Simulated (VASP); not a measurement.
Write the native input for VASP 6.6.1 that does the following.

* Task: single point
* Functional: PBEsol
* Potentials or basis: VASP PAW PBE potentials, release 64 (Ga_d, Sb)
* Cutoff: 520 eV
* k mesh: 8 × 6 × 8
* Occupations: gaussian, width 0.01 eV
* Spin: no spin polarisation
* Dipole correction: no
* Further INCAR settings: ALGO = Normal; EDIFF = 1e-06; NBANDS = 26

The structure of GaSb lies in POSCAR:

```
GaSb
1.0
    4.2896226839      0.0000000000      0.0000000000
    0.0000000000      6.0664425771      0.0000000000
    0.0000000000      0.0000000000      4.3598170888
Ga Sb
2 2
Direct
    0.0000000000      0.0000000000      0.0000000000
    0.5000000000      0.5000000000      0.5000000000
    0.0000000000      0.2500000000      0.5000000000
    0.5000000000      0.7500000000      0.0000000000
```

These files were run (other wordings do the same):

INCAR

```
SYSTEM = GaSb
ALGO     = Normal         ! electronic algorithm
EDIFF    = 1E-6           ! SCF threshold, eV
ENCUT    = 520            ! plane-wave cutoff, eV
GGA      = PS             ! functional
ISIF     = 2              ! what is computed and relaxed
ISMEAR   = 0              ! smearing method
LASPH    = .True.         ! aspherical terms in the spheres
LCHARG   = .True.         ! write CHGCAR
LELF     = .True.         ! ELF
LREAL    = .False.        ! projectors in reciprocal space
LVHAR    = .True.       
LWAVE    = .False.        ! write WAVECAR
NBANDS   = 26             ! bands
NELM     = 100            ! most SCF steps
PREC     = Accurate       ! precision mode
SIGMA    = 0.01           ! smearing width, eV
```

KPOINTS

```
k-points
0
Gamma
  8 6 8
  0 0 0
```

Potentials or basis: VASP PAW PBE potentials, release 64 (Ga_d, Sb).

Command:

```bash
$ cat potpaw_PBE.64/Ga_d/POTCAR potpaw_PBE.64/Sb/POTCAR > POTCAR
$ mpirun -np 1 vasp_std > vasp.out
```

It gave:

```json
{
  "Pressure": "0.4 GPa",
  "Largest force": "0.119 eV/Å",
  "Band gap on the k mesh": "0.08 eV"
}
```

Caveat: the PAW data sets were made with another functional, which shifts forces and pressure a little; spin-orbit coupling is left out, which moves the levels of the heavy elements.

Wall time 100 s on 1 thread of Intel(R) Xeon(R) Platinum 8488C (Sapphire Rapids), on a shared host, peak memory 0.39 GiB.
